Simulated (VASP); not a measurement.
# Ga16SbAs15 (a cell with a defect) in VASP: notebook

Ga16SbAs15 (a cell with a defect) is run at these levels: PBE; tasks: single point.

Program: VASP 6.6.1. These are calculated values, not measurements. Logs are shortened: lines on timing, memory, paths and dates and some standing lists are left out, and cuts for length are marked.

**1. The cell of the first run**

The cell holds a defect, 32 atoms: a = 9.812 Å, b = 9.812 Å, c = 9.812 Å, α = 109.47°, β = 109.47°, γ = 109.47°.

**2. Single point, PBE, collinear spin**

The input, INCAR:

```
SYSTEM = Ga16SbAs15
ALGO     = Normal         ! electronic algorithm
EDIFF    = 1E-6           ! SCF threshold, eV
ENCUT    = 400            ! plane-wave cutoff, eV
GGA      = PE             ! functional
GGA_COMPAT= .FALSE.      
ISIF     = 2              ! what is computed and relaxed
ISMEAR   = 0              ! smearing method
ISPIN    = 2              ! spin polarisation
LASPH    = .TRUE.         ! aspherical terms in the spheres
LCHARG   = .TRUE.         ! write CHGCAR
LELF     = .TRUE.         ! ELF
LORBIT   = 11             ! projections on sites
LREAL    = Auto         
LVHAR    = .TRUE.       
LWAVE    = .FALSE.        ! write WAVECAR
MAGMOM   = 0.01 0.02 0.02 0.04 0.02 0.01 0.02 0.03 0.03 0.01 0.02 0.02 0.02 0.02 0.02 0.02 0.01 0.01 0.02 0.02 0.02 0.02 0.01 0.02 0.01 0.01 0.02 0.01 0.01 0.01 0.01 0 ! initial moments
NBANDS   = 170            ! bands
NELECT   = 289.0        
NELM     = 200            ! most SCF steps
NUPDOWN  = 1.0            ! fixed moment
PREC     = Accurate       ! precision mode
SIGMA    = 0.01           ! smearing width, eV
```

The input, KPOINTS:

```
Automatic mesh
0
Gamma
  1 1 1
  0.25 0.25 0.25
```

The input, POSCAR:

```
Ga16SbAs15
1.0
   -5.6649742041      5.6649742041     -5.6649742041
    5.6649742041      5.6649742041      5.6649742041
    5.6649742041     -5.6649742041     -5.6649742041
Ga As Sb
16 15 1
Direct
   -0.0131111717     -0.0140984860     -0.0133790304
   -0.0014877437      0.2496467128      0.7516274406
    0.0028585613      0.5005056232      0.5010079894
   -0.0016285674      0.7508166572      0.2497982688
    0.2498965543      0.0004085866      0.7512681713
    0.2498499007      0.2489362859      0.5126471800
    0.2498473184      0.5149459165      0.2499156484
    0.2498573727      0.7509295271     -0.0022282079
    0.5014753019      0.0025141457      0.5014047643
    0.5126667686      0.2487561877      0.2497508517
    0.5012602901      0.5008568575      0.0028919722
    0.4967876112      0.7474930673      0.7479907474
    0.7512993380     -0.0004015139      0.2496371374
    0.7513710235      0.2491200631     -0.0015660552
    0.7485536683      0.4984314673      0.7482201976
    0.7481716842      0.7476010460      0.4967714771
   -0.0034544458     -0.0042592549      0.7452511417
   -0.0013603967      0.2485456609      0.5029180285
   -0.0024162614      0.5006621870      0.2496491697
   -0.0022929550      0.7441228942     -0.0026131269
    0.2498933126     -0.0034787707      0.5020083766
    0.2499450752      0.5012178846     -0.0021226822
    0.2498272043      0.7497545726      0.7487206356
    0.5021029413     -0.0038326243      0.2495785735
    0.5031634878      0.2489402007     -0.0012253844
    0.5011564952      0.4998215258      0.7540822040
    0.5020076214      0.7530220989      0.5019098222
    0.7453867053     -0.0048616776     -0.0037524862
    0.7504074262      0.2502401277      0.7504758824
    0.7542662185      0.4996613208      0.5006470460
    0.7494006980      0.7495199608      0.2498431419
    0.2498095432      0.2496767034      0.2496418253
```

Potentials or basis: VASP PAW PBE potentials, release 64 (Ga_d, As, Sb).

The run is started by

```bash
> cat potpaw_PBE.64/Ga_d/POTCAR potpaw_PBE.64/As/POTCAR potpaw_PBE.64/Sb/POTCAR > POTCAR
> mpirun -np 1 vasp_std > vasp.out
```

OUTCAR:

```text
SYSTEM = Ga16SbAs15
   EDIFF = 1E-6
   ENCUT = 400
   GGA = PE
   ISIF = 2
   ISMEAR = 0
   ISPIN = 2
   LASPH = .TRUE.
   LORBIT = 11
   LREAL = Auto
   NELECT = 289.0
   NELM = 200
   NUPDOWN = 1.0
   PREC = Accurate

 ion  position               nearest neighbor table
   1  0.987  0.986  0.987-  28 2.43  17 2.43  20 2.44  32 2.58
   2  0.999  0.250  0.752-  29 2.43  18 2.44  22 2.45  17 2.46
   3  0.003  0.501  0.501-  23 2.43  30 2.44  19 2.45  18 2.47
   4  0.998  0.751  0.250-  31 2.44  19 2.45  21 2.45  20 2.45
   5  0.250  0.000  0.751-  21 2.43  23 2.45  25 2.45  17 2.45
   6  0.250  0.249  0.513-  18 2.43  26 2.43  21 2.44  32 2.58
[... 24 lines left out ...]
  31  0.749  0.750  0.250-  11 2.43  16 2.43   4 2.44  13 2.45
  32  0.250  0.250  0.250-  10 2.58   6 2.58   1 2.58   7 2.60

  LATTYP: Found a body centered cubic cell.
 ALAT       =    11.3299484082

  Lattice vectors:

 A1 = (  -5.6649742041,   5.6649742041,  -5.6649742041)
 A2 = (   5.6649742041,   5.6649742041,   5.6649742041)
 A3 = (   5.6649742041,  -5.6649742041,  -5.6649742041)

Analysis of symmetry for initial positions (statically):
=====================================================================
 Subroutine PRICEL returns:
 Original cell was already a primitive cell.

 Routine SETGRP: Setting up the symmetry group for a
 body centered cubic supercell.

 Subroutine GETGRP returns: Found  1 space group operations
 (whereof  1 operations were pure point group operations)
 out of a pool of 48 trial point group operations.

The static configuration has the point symmetry C_1 .

Analysis of symmetry for dynamics (positions and initial velocities):
=====================================================================
 Subroutine PRICEL returns:
 Original cell was already a primitive cell.

 Routine SETGRP: Setting up the symmetry group for a
 body centered cubic supercell.

 Subroutine GETGRP returns: Found  1 space group operations
 (whereof  1 operations were pure point group operations)
 out of a pool of 48 trial point group operations.

The dynamic configuration has the point symmetry C_1 .

Analysis of structural, dynamic, and magnetic symmetry:
=====================================================================
 Subroutine PRICEL returns:
 Original cell was already a primitive cell.

 Routine SETGRP: Setting up the symmetry group for a
 body centered cubic supercell.

 Subroutine GETGRP returns: Found  1 space group operations
 (whereof  1 operations were pure point group operations)
 out of a pool of 48 trial point group operations.

The overall configuration has the point symmetry C_1 .

 Subroutine INISYM returns: Found  1 space group operations
 (whereof  1 operations are pure point group operations),
 and found     1 'primitive' translations

----------------------------------------------------------------------------------------

                                     Primitive cell

  volume of cell :     727.1999

  direct lattice vectors                    reciprocal lattice vectors
    -5.664974204  5.664974204 -5.664974204     0.000000000  0.088261655 -0.088261655
     5.664974204  5.664974204  5.664974204     0.088261655  0.088261655  0.000000000
     5.664974204 -5.664974204 -5.664974204     0.088261655  0.000000000 -0.088261655

  length of vectors
     9.812023145  9.812023145  9.812023145     0.124820830  0.124820830  0.124820830

  position of ions in fractional coordinates (direct lattice)
     0.986888828  0.985901514  0.986620970
     0.998512256  0.249646713  0.751627441
     0.002858561  0.500505623  0.501007989
     0.998371433  0.750816657  0.249798269
     0.249896554  0.000408587  0.751268171
     0.249849901  0.248936286  0.512647180
[... 24 lines left out ...]
     0.749400698  0.749519961  0.249843142
     0.249809543  0.249676703  0.249641825

  ion indices of the primitive-cell ions
   primitive index   ion index
                 1           1
                 2           2
                 3           3
                 4           4
                 5           5
                 6           6
[... 24 lines left out ...]
                31          31
                32          32

----------------------------------------------------------------------------------------

 KPOINTS: Automatic mesh

Automatic generation of k-mesh.
 Grid dimensions read from file:
 generate k-points for:    1    1    1

 Generating k-lattice:

  Cartesian coordinates                     Fractional coordinates (reciprocal lattice)
     0.000000000  0.088261655 -0.088261655     1.000000000  0.000000000  0.000000000
     0.088261655  0.088261655  0.000000000     0.000000000  1.000000000  0.000000000
     0.088261655  0.000000000 -0.088261655     0.000000000  0.000000000  1.000000000

  Length of vectors
     0.124820830  0.124820830  0.124820830

  Shift w.r.t. Gamma in fractional coordinates (k-lattice)
     0.250000000  0.250000000  0.250000000

 Subroutine IBZKPT returns following result:
 ===========================================

 Found      1 irreducible k-points:

 Following reciprocal coordinates:
            Coordinates               Weight
  0.250000  0.250000  0.250000      2.000000
   k-points           NKPTS =      1   k-points in BZ     NKDIM =      1   number of bands    NBANDS=    170
   number of dos      NEDOS =    301   number of ions     NIONS =     32
   total plane-waves  NPLWV = 262144
   dimension x,y,z NGX =    64 NGY =   64 NGZ =   64
   dimension x,y,z NGXF=   128 NGYF=  128 NGZF=  128
   ions per type =              16  15   1
   NGX,Y,Z   is equivalent  to a cutoff of  10.84, 10.84, 10.84 a.u.
   NGXF,Y,Z  is equivalent  to a cutoff of  21.69, 21.69, 21.69 a.u.
 SYSTEM =  Ga16SbAs15
   PREC   = accura    normal or accurate (medium, high low for compatibility)
   ISTART =      0    job   : 0-new  1-cont  2-samecut
   ICHARG =      2    charge: 1-file 2-atom 10-const
   ISPIN  =      2    spin polarized calculation?
   LNONCOLLINEAR =      F non collinear calculations
   LSORBIT =      F    spin-orbit coupling
   LASPH  =      T    aspherical Exc in radial PAW
   ENCUT  =  400.0 eV  29.40 Ry    5.42 a.u.  16.00 16.00 16.00*2*pi/ulx,y,z
   NELM   =    200;   NELMIN=  2; NELMDL= -5     # of ELM steps
   EDIFF  = 0.1E-05   stopping-criterion for ELM
   LREAL  =      T    real-space projection
   EDIFFG = 0.1E-04   stopping-criterion for IOM
   NSW    =      0    number of steps for IOM
   IBRION =     -1    ionic relax: 0-MD 1-quasi-New 2-CG
   NFREE  =      0    steps in history (QN), initial steepest desc. (CG)
   ISIF   =      2    stress and relaxation
   ISYM   =      2    0-nonsym 1-usesym 2-fastsym
   POTIM  = 0.5000    time-step for ionic-motion
   TEBEG  =    0.0;   TEEND  =   0.0 temperature during run
   PSTRESS=    0.0 pullay stress
   NELECT =     289.0000    total number of electrons
   NUPDOWN=       1.0000    fix difference up-down
   EMIN   =  10.00;   EMAX   =-10.00  energy-range for DOS
   EFERMI =   0.00;   METHOD = LEGACY
   ISMEAR =     0;   SIGMA  =   0.01  broadening in eV -4-tet -1-fermi 0-gaus
   EFERMI_NEDOS =   21; number of points for ismear=-14 and -15
   IALGO  =     38    algorithm
   IMIX   =      4    mixing-type and parameters
     AMIX     =   0.40;   BMIX     =  1.00
     AMIX_MAG =   1.60;   BMIX_MAG =  1.00
  volume/ion in A,a.u.               =      22.72       153.36
  Fermi-wavevector in a.u.,A,eV,Ry     =   1.203620  2.274513 19.710786  1.448702
  Thomas-Fermi vector in A             =   2.339369
   LORBIT       =     11    0 simple, 1 ext, 2 COOP (PROOUT), +10 PAW based schemes
   GGA     = PE    functional components
   LHFCALC =     F    Hartree Fock is set to
   AEXX    =    0.0000 exact exchange contribution
   IVDW    =     0    specifies the selected vdW correction
   LEPSILON=     F    determine dielectric tensor
   LRPA    =     F    only Hartree local field effects (RPA)
 spin polarized calculation
 Gauss-broadening in eV      SIGMA  =   0.01
  energy-cutoff  :      400.00
  volume of cell :      727.20
 maximum number of plane-waves:     13172
 NGX is ok and might be reduce to    64
   NGX = 31   NGY = 31   NGZ = 31

 number of electron     289.0000038 magnetization       0.9999982

 Free energy of the ion-electron system (eV)
  ---------------------------------------------------
  ext. energy  EPLUGINS =         0.00000000
  ---------------------------------------------------
  free energy    TOTEN  =      -122.73178085 eV

  energy without entropy =     -122.73164645  energy(sigma->0) =     -122.73171365

 E-fermi :   3.7146     XC(G=0):  -9.6077

 val. band max:        5.4267787761   @ k =   0.2500   0.2500   0.2500
 cond. band min:       5.4670883283   @ k =   0.2500   0.2500   0.2500
 fundamental gap:      0.0403095522
 Fermi energy:         5.4461951882

 spin component 1

 k-point     1 :       0.2500    0.2500    0.2500
  band No.  band energies     occupation
      1     -10.8283      1.00000
      2     -10.8259      1.00000
      3     -10.8258      1.00000
      4     -10.8249      1.00000
      5     -10.8228      1.00000
      6     -10.8209      1.00000
[... 148 lines left out ...]
    155       6.2732      0.00000
    156       6.2751      0.00000
 Fermi energy:         3.7146484420

 spin component 2

 k-point     1 :       0.2500    0.2500    0.2500
  band No.  band energies     occupation
      1     -10.8218      1.00000
      2     -10.8193      1.00000
      3     -10.8191      1.00000
      4     -10.8181      1.00000
      5     -10.8158      1.00000
      6     -10.8147      1.00000
[... 148 lines left out ...]
    155       6.3076      0.00000
    156       6.3089      0.00000
 [bands above 156 left out]

------------------------ aborting loop because EDIFF is reached ----------------------------------------

  FORCE on cell =-STRESS in cart. coord.  units (eV):
  Direction    XX          YY          ZZ          XY          YZ          ZX
  --------------------------------------------------------------------------------------
  -------------------------------------------------------------------------------------
  Total       31.9792524     31.9628211     31.9648307     -2.8871089     -3.0684405     -2.8415994
  in kB       70.4571525     70.4209508     70.4253785     -6.3609203     -6.7604325     -6.2606531
  external PRESSURE =      70.4344939 kB  Pullay stress =       0.0000000 kB

 VOLUME and BASIS-vectors are now :
 -----------------------------------------------------------------------------
  energy-cutoff  :      400.00
  volume of cell :      727.20
      direct lattice vectors                 reciprocal lattice vectors
    -5.664974204  5.664974204 -5.664974204     0.000000000  0.088261655 -0.088261655
     5.664974204  5.664974204  5.664974204     0.088261655  0.088261655  0.000000000
     5.664974204 -5.664974204 -5.664974204     0.088261655  0.000000000 -0.088261655

 POSITION                                       TOTAL-FORCE (eV/Angst)
 -----------------------------------------------------------------------------------
      5.58359      5.58662     -5.59478         0.002961      0.003318      0.000046
      0.01565      2.81284     -8.50025        -0.001074      0.004444     -0.000142
      5.65736      0.01335     -0.01904        -0.002036      0.003357      0.000915
      0.01271      8.49400     -2.81749         0.000262      0.001803      0.005751
      2.84257     -2.83794     -5.66926        -0.003538     -0.003909     -0.001292
      2.89896     -0.07852     -2.90931         0.003752      0.001925      0.000722
[... 24 lines left out ...]
      1.41603      7.07599     -1.41468         0.001187     -0.018767      0.009275
      1.41346      1.41536     -1.41497         0.008788      0.001126      0.002354
 -----------------------------------------------------------------------------------
    total drift:                               -0.007161     -0.013196     -0.015560

  FREE ENERGIE OF THE ION-ELECTRON SYSTEM (eV)
  ---------------------------------------------------
  free  energy   TOTEN  =      -122.7317808473 eV

  energy  without entropy=     -122.7316464490  energy(sigma->0) =     -122.73171365

 total charge

# of ion       s       p       d       tot
------------------------------------------
    1        0.875   0.845   9.994  11.714
    2        0.880   0.819   9.997  11.696
    3        0.879   0.820   9.997  11.696
    4        0.897   0.809   9.996  11.701
    5        0.883   0.818   9.997  11.698
    6        0.876   0.845   9.994  11.715
[... 24 lines left out ...]
   31        1.205   1.635   0.032   2.873
   32        1.106   1.449   0.030   2.585
--------------------------------------------------
tot         33.307  39.051 160.446 232.803

 magnetization (x)

# of ion       s       p       d       tot
------------------------------------------
    1        0.002   0.006   0.001   0.009
    2        0.015   0.006   0.000   0.022
    3        0.014   0.006   0.000   0.020
    4        0.037   0.006   0.000   0.043
    5        0.020   0.008   0.000   0.028
    6        0.003   0.006   0.001   0.010
[... 24 lines left out ...]
   31        0.011   0.001   0.001   0.013
   32       -0.000   0.002   0.001   0.003
--------------------------------------------------
tot          0.430   0.146   0.028   0.604
```

Run time: 16 min. Hardware: 1 thread of Intel Xeon 8259CL, shared host; peak memory 0.81 GiB.

Results:

| Property | Result |
| --- | --- |
| Free energy | -122.7318 eV |
| Largest force | 0.021 eV/Å |
| Net moment | 1.00 μB per cell |
| Site moments | Ga +0.01, +0.02, +0.04, +0.03 (each value once); As +0.01, +0.02 (each value once); Sb +0.00 μB |
| Valence electrons inside the program's atomic spheres | Ga 11.71, 11.70, 11.72 (each value once); As 2.86, 2.87 (each value once); Sb 2.58 |

Forces on the atoms (eV/Å):
```
Ga   0.003  0.003  0.000
Ga  -0.001  0.004  0.000
Ga  -0.002  0.003  0.001
Ga   0.000  0.002  0.006
Ga  -0.004 -0.004 -0.001
Ga   0.004  0.002  0.001
Ga  -0.006 -0.001 -0.001
Ga   0.000  0.001  0.001
Ga  -0.001  0.003  0.002
Ga  -0.003  0.006  0.000
Ga  -0.002 -0.001  0.005
Ga  -0.002  0.001  0.005
Ga   0.002  0.007  0.005
Ga  -0.002  0.002  0.000
Ga   0.002  0.002  0.005
Ga   0.000  0.000  0.000
As  -0.010 -0.004 -0.002
As   0.002 -0.009  0.002
As   0.004  0.006  0.001
As  -0.001 -0.005 -0.006
As  -0.006 -0.003 -0.005
As  -0.004 -0.001  0.000
As  -0.002 -0.002  0.000
As   0.001 -0.003 -0.002
As  -0.008  0.001  0.001
As   0.003 -0.002 -0.009
As   0.003  0.004  0.003
As   0.005 -0.002  0.000
As   0.011  0.006 -0.017
As   0.004  0.002 -0.006
As   0.001 -0.019  0.009
Sb   0.009  0.001  0.002
```

Caveat: the k points lie up to 0.78 Å⁻¹ apart; the cell carries a net charge on a neutralising background, which shifts energy and pressure; the cell is charged against a uniform background, so pressure and absolute levels hang on convention; spin-orbit coupling is left out, which moves the levels of the heavy elements; the total moment is fixed, so each spin has its own Fermi level and the state may be an excited one.

(Part 1 of 2 ends here.)
